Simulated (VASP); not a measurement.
# NaI (Fm-3m) in VASP: single point with PBE

Aim: the single point of NaI with PBE.

Program: VASP 6.6.1. These are calculated values, not measurements. Logs are shortened: lines on timing, memory, paths and dates and some standing lists are left out, and cuts for length are marked.

### 1 The cell of the first run

The structure is cubic, space group Fm-3m (No. 225). Conventional cell: a = 6.487 Å, b = 6.487 Å, c = 6.487 Å, α = 90.00°, β = 90.00°, γ = 90.00°. Within 4.3 Å of Na (site symmetry m-3m) lie 6 I at 3.24 Å. Within 4.3 Å of I (site symmetry m-3m) lie 6 Na at 3.24 Å.

### 2 Single point, PBE

The input, INCAR:

```
SYSTEM = NaI
PREC     = Accurate       ! precision mode
ENCUT    = 500            ! plane-wave cutoff, eV
EDIFF    = 1E-6           ! SCF threshold, eV
ISMEAR   = -1             ! smearing method
SIGMA    = 0.1            ! smearing width, eV
LREAL    = .FALSE.        ! projectors in reciprocal space
LASPH    = .TRUE.         ! aspherical terms in the spheres
NELM     = 120            ! most SCF steps
ALGO     = Normal         ! electronic algorithm
ISIF     = 2              ! what is computed and relaxed
LWAVE    = .FALSE.        ! write WAVECAR
LCHARG   = .FALSE.        ! write CHGCAR
GGA      = PE             ! functional
NBANDS   = 14             ! bands
GGA_COMPAT= .FALSE.
```

The input, KPOINTS:

```
Automatic mesh
0
G
  7 7 7
  0 0 0
```

The input, POSCAR:

```
NaI
1.0
    0.0000000000      3.2435290000      3.2435290000
    3.2435290000      0.0000000000      3.2435290000
    3.2435290000      3.2435290000      0.0000000000
Na I
1 1
Direct
    0.0000000000      0.0000000000      0.0000000000
    0.5000000000      0.5000000000      0.5000000000
```

Potentials or basis: VASP PAW PBE potentials, release 64 (Na_pv, I).

The run is started by

```sh
cat potpaw_PBE.64/Na_pv/POTCAR potpaw_PBE.64/I/POTCAR > POTCAR
mpirun -np 1 vasp_std > vasp.out
```

OUTCAR:

```text
SYSTEM = NaI
   PREC = Accurate
   ENCUT = 500
   EDIFF = 1E-6
   ISMEAR = -1
   LREAL = .FALSE.
   LASPH = .TRUE.
   NELM = 120
   ISIF = 2
   GGA = PE

 ion  position               nearest neighbor table
   1  0.000  0.000  0.000-
   2  0.500  0.500  0.500-

  LATTYP: Found a face centered cubic cell.
 ALAT       =     6.4870580000

  Lattice vectors:

 A1 = (   0.0000000000,   3.2435290000,   3.2435290000)
 A2 = (   3.2435290000,   0.0000000000,   3.2435290000)
 A3 = (   3.2435290000,   3.2435290000,   0.0000000000)

Analysis of symmetry for initial positions (statically):
=====================================================================
 Subroutine PRICEL returns:
 Original cell was already a primitive cell.

 Routine SETGRP: Setting up the symmetry group for a
 face centered cubic supercell.

 Subroutine GETGRP returns: Found 48 space group operations
 (whereof 48 operations were pure point group operations)
 out of a pool of 48 trial point group operations.

The static configuration has the point symmetry O_h .

Analysis of symmetry for dynamics (positions and initial velocities):
=====================================================================
 Subroutine PRICEL returns:
 Original cell was already a primitive cell.

 Routine SETGRP: Setting up the symmetry group for a
 face centered cubic supercell.

 Subroutine GETGRP returns: Found 48 space group operations
 (whereof 48 operations were pure point group operations)
 out of a pool of 48 trial point group operations.

The dynamic configuration has the point symmetry O_h .

 Subroutine INISYM returns: Found 48 space group operations
 (whereof 48 operations are pure point group operations),
 and found     1 'primitive' translations

----------------------------------------------------------------------------------------

                                     Primitive cell

  volume of cell :      68.2470

  direct lattice vectors                    reciprocal lattice vectors
     0.000000000  3.243529000  3.243529000    -0.154153084  0.154153084  0.154153084
     3.243529000  0.000000000  3.243529000     0.154153084 -0.154153084  0.154153084
     3.243529000  3.243529000  0.000000000     0.154153084  0.154153084 -0.154153084

  length of vectors
     4.587042702  4.587042702  4.587042702     0.267000974  0.267000974  0.267000974

  position of ions in fractional coordinates (direct lattice)
     0.000000000  0.000000000  0.000000000
     0.500000000  0.500000000  0.500000000

  ion indices of the primitive-cell ions
   primitive index   ion index
                 1           1
                 2           2

----------------------------------------------------------------------------------------

 KPOINTS: Automatic mesh

Automatic generation of k-mesh.
 Grid dimensions read from file:
 generate k-points for:    7    7    7

 Generating k-lattice:

  Cartesian coordinates                     Fractional coordinates (reciprocal lattice)
    -0.022021869  0.022021869  0.022021869     0.142857143  0.000000000  0.000000000
     0.022021869 -0.022021869  0.022021869     0.000000000  0.142857143  0.000000000
     0.022021869  0.022021869 -0.022021869     0.000000000  0.000000000  0.142857143

  Length of vectors
     0.038142996  0.038142996  0.038142996

  Shift w.r.t. Gamma in fractional coordinates (k-lattice)
     0.000000000  0.000000000  0.000000000

 Subroutine IBZKPT returns following result:
 ===========================================

 Found     20 irreducible k-points:

 Following reciprocal coordinates:
            Coordinates               Weight
  0.000000  0.000000  0.000000      1.000000
  0.142857  0.000000  0.000000      8.000000
  0.285714  0.000000  0.000000      8.000000
  0.428571  0.000000  0.000000      8.000000
  0.142857  0.142857  0.000000      6.000000
  0.285714  0.142857  0.000000     24.000000
[... 12 lines left out ...]
 -0.428571  0.428571  0.142857     24.000000
 -0.285714  0.428571  0.142857     24.000000
   k-points           NKPTS =     20   k-points in BZ     NKDIM =     20   number of bands    NBANDS=     14
   number of dos      NEDOS =    301   number of ions     NIONS =      2
   total plane-waves  NPLWV =  46656
   dimension x,y,z NGX =    36 NGY =   36 NGZ =   36
   dimension x,y,z NGXF=    72 NGYF=   72 NGZF=   72
   ions per type =               1   1
   NGX,Y,Z   is equivalent  to a cutoff of  13.05, 13.05, 13.05 a.u.
   NGXF,Y,Z  is equivalent  to a cutoff of  26.09, 26.09, 26.09 a.u.
 SYSTEM =  NaI
   PREC   = accura    normal or accurate (medium, high low for compatibility)
   ISTART =      0    job   : 0-new  1-cont  2-samecut
   ICHARG =      2    charge: 1-file 2-atom 10-const
   ISPIN  =      1    spin polarized calculation?
   LNONCOLLINEAR =      F non collinear calculations
   LSORBIT =      F    spin-orbit coupling
   LASPH  =      T    aspherical Exc in radial PAW
   ENCUT  =  500.0 eV  36.75 Ry    6.06 a.u.   8.36  8.36  8.36*2*pi/ulx,y,z
   NELM   =    120;   NELMIN=  2; NELMDL= -5     # of ELM steps
   EDIFF  = 0.1E-05   stopping-criterion for ELM
   LREAL  =      F    real-space projection
   EDIFFG = 0.1E-04   stopping-criterion for IOM
   NSW    =      0    number of steps for IOM
   IBRION =     -1    ionic relax: 0-MD 1-quasi-New 2-CG
   NFREE  =      0    steps in history (QN), initial steepest desc. (CG)
   ISIF   =      2    stress and relaxation
   ISYM   =      2    0-nonsym 1-usesym 2-fastsym
   POTIM  = 0.5000    time-step for ionic-motion
   TEBEG  =    0.0;   TEEND  =   0.0 temperature during run
   PSTRESS=    0.0 pullay stress
   NELECT =      14.0000    total number of electrons
   NUPDOWN=      -1.0000    fix difference up-down
   EMIN   =  10.00;   EMAX   =-10.00  energy-range for DOS
   EFERMI =   0.00;   METHOD = LEGACY
   ISMEAR =    -1;   SIGMA  =   0.10  broadening in eV -4-tet -1-fermi 0-gaus
   EFERMI_NEDOS =   21; number of points for ismear=-14 and -15
   IALGO  =     38    algorithm
   IMIX   =      4    mixing-type and parameters
     AMIX     =   0.40;   BMIX     =  1.00
     AMIX_MAG =   1.60;   BMIX_MAG =  1.00
  volume/ion in A,a.u.               =      34.12       230.28
  Fermi-wavevector in a.u.,A,eV,Ry     =   0.965509  1.824548 12.683459  0.932208
  Thomas-Fermi vector in A             =   2.095232
   LORBIT       =      0    0 simple, 1 ext, 2 COOP (PROOUT), +10 PAW based schemes
   GGA     = PE    functional components
   LHFCALC =     F    Hartree Fock is set to
   AEXX    =    0.0000 exact exchange contribution
   IVDW    =     0    specifies the selected vdW correction
   LEPSILON=     F    determine dielectric tensor
   LRPA    =     F    only Hartree local field effects (RPA)
 non-spin polarized calculation
  energy-cutoff  :      500.00
  volume of cell :       68.25
 maximum number of plane-waves:      1759
 NGX is ok and might be reduce to    36

 number of electron      13.9999993 magnetization

 Free energy of the ion-electron system (eV)
  ---------------------------------------------------
  ext. energy  EPLUGINS =         0.00000000
  ---------------------------------------------------
  free energy    TOTEN  =        -5.38607391 eV

  energy without entropy =       -5.38607391  energy(sigma->0) =       -5.38607391

 E-fermi :   2.7439     XC(G=0):  -7.6784

 val. band max:        0.7607558848   @ k =   0.0000   0.0000   0.0000
 cond. band min:       4.3836888140   @ k =   0.0000   0.0000   0.0000
 fundamental gap:      3.6229329292
 Fermi energy:         2.7438836209

 k-point     1 :       0.0000    0.0000    0.0000
  band No.  band energies     occupation
      1     -21.6865      2.00000
      2     -21.6865      2.00000
      3     -21.6865      2.00000
      4     -10.2400      2.00000
      5       0.7608      2.00000
      6       0.7608      2.00000
      7       0.7608      2.00000
      8       4.3837      0.00000
      9       8.6903      0.00000
     10       8.6903      0.00000
     11       8.6903      0.00000
     12      10.4977      0.00000
     13      10.4977      0.00000
     14      11.1908      0.00000

 k-point     2 :       0.1429    0.0000    0.0000
  band No.  band energies     occupation
      1     -21.6875      2.00000
      2     -21.6866      2.00000
      3     -21.6866      2.00000
      4     -10.1856      2.00000
      5       0.1926      2.00000
      6       0.7047      2.00000
      7       0.7047      2.00000
      8       5.0243      0.00000
      9       8.2663      0.00000
     10       8.8627      0.00000
     11       8.8627      0.00000
     12      10.0202      0.00000
     13      10.0202      0.00000
     14      11.6411      0.00000

 k-point     3 :       0.2857    0.0000    0.0000
  band No.  band energies     occupation
      1     -21.6896      2.00000
      2     -21.6867      2.00000
      3     -21.6867      2.00000
      4     -10.0578      2.00000
      5      -0.7315      2.00000
      6       0.5856      2.00000
      7       0.5856      2.00000
      8       5.7842      0.00000
      9       8.4106      0.00000
     10       8.6039      0.00000
     11       8.6039      0.00000
     12      10.5665      0.00000
     13      10.5665      0.00000
     14      11.0144      0.00000
[... 256 lines left out ...]
 k-point    19 :      -0.4286    0.4286    0.1429
  band No.  band energies     occupation
      1     -21.6900      2.00000
      2     -21.6885      2.00000
      3     -21.6880      2.00000
      4      -9.8670      2.00000
      5      -0.9481      2.00000
      6      -0.2128      2.00000
      7      -0.0145      2.00000
      8       6.0223      0.00000
      9       7.0820      0.00000
     10       8.9119      0.00000
     11      10.1737      0.00000
     12      11.8325      0.00000
     13      12.8143      0.00000
     14      13.8111      0.00000

 k-point    20 :      -0.2857    0.4286    0.1429
  band No.  band energies     occupation
      1     -21.6894      2.00000
      2     -21.6894      2.00000
      3     -21.6879      2.00000
      4      -9.8553      2.00000
      5      -0.7069      2.00000
      6      -0.6475      2.00000
      7       0.0156      2.00000
      8       6.4649      0.00000
      9       7.7683      0.00000
     10       8.6832      0.00000
     11       9.0445      0.00000
     12      11.6838      0.00000
     13      12.3107      0.00000
     14      14.3186      0.00000

------------------------ aborting loop because EDIFF is reached ----------------------------------------

  FORCE on cell =-STRESS in cart. coord.  units (eV):
  Direction    XX          YY          ZZ          XY          YZ          ZX
  --------------------------------------------------------------------------------------
  -------------------------------------------------------------------------------------
  Total        0.1378118      0.1378118      0.1378118      0.0000000      0.0000000     -0.0000000
  in kB        3.2352942      3.2352942      3.2352942      0.0000000      0.0000000     -0.0000000
  external PRESSURE =       3.2352942 kB  Pullay stress =       0.0000000 kB

 VOLUME and BASIS-vectors are now :
 -----------------------------------------------------------------------------
  energy-cutoff  :      500.00
  volume of cell :       68.25
      direct lattice vectors                 reciprocal lattice vectors
     0.000000000  3.243529000  3.243529000    -0.154153084  0.154153084  0.154153084
     3.243529000  0.000000000  3.243529000     0.154153084 -0.154153084  0.154153084
     3.243529000  3.243529000  0.000000000     0.154153084  0.154153084 -0.154153084

 POSITION                                       TOTAL-FORCE (eV/Angst)
 -----------------------------------------------------------------------------------
      0.00000      0.00000      0.00000         0.000000      0.000000      0.000000
      3.24353      3.24353      3.24353         0.000000      0.000000     -0.000000
 -----------------------------------------------------------------------------------
    total drift:                                0.000000      0.000000      0.000000

  FREE ENERGIE OF THE ION-ELECTRON SYSTEM (eV)
  ---------------------------------------------------
  free  energy   TOTEN  =        -5.3860739119 eV

  energy  without entropy=       -5.3860739101  energy(sigma->0) =       -5.38607391
```

It took 22 s on 1 thread of Intel Xeon 8481C, shared host; peak memory 0.2 GiB.

Results:

| Item | Value |
| --- | --- |
| Free energy | -5.3861 eV |
| Pressure | 0.3 GPa |
| Band gap on the k mesh | 3.62 eV |

Levels at points of the mesh, in eV from the valence-band top:
| k point | band 5 | band 6 | band 7 | band 8 | band 9 | band 10 |
| --- | --- | --- | --- | --- | --- | --- |
| (0.00, 0.00, 0.00) | 0.00 | 0.00 | 0.00 | 3.62 | 7.93 | 7.93 |

Caveat: spin-orbit coupling is left out, which moves the levels of the heavy elements.
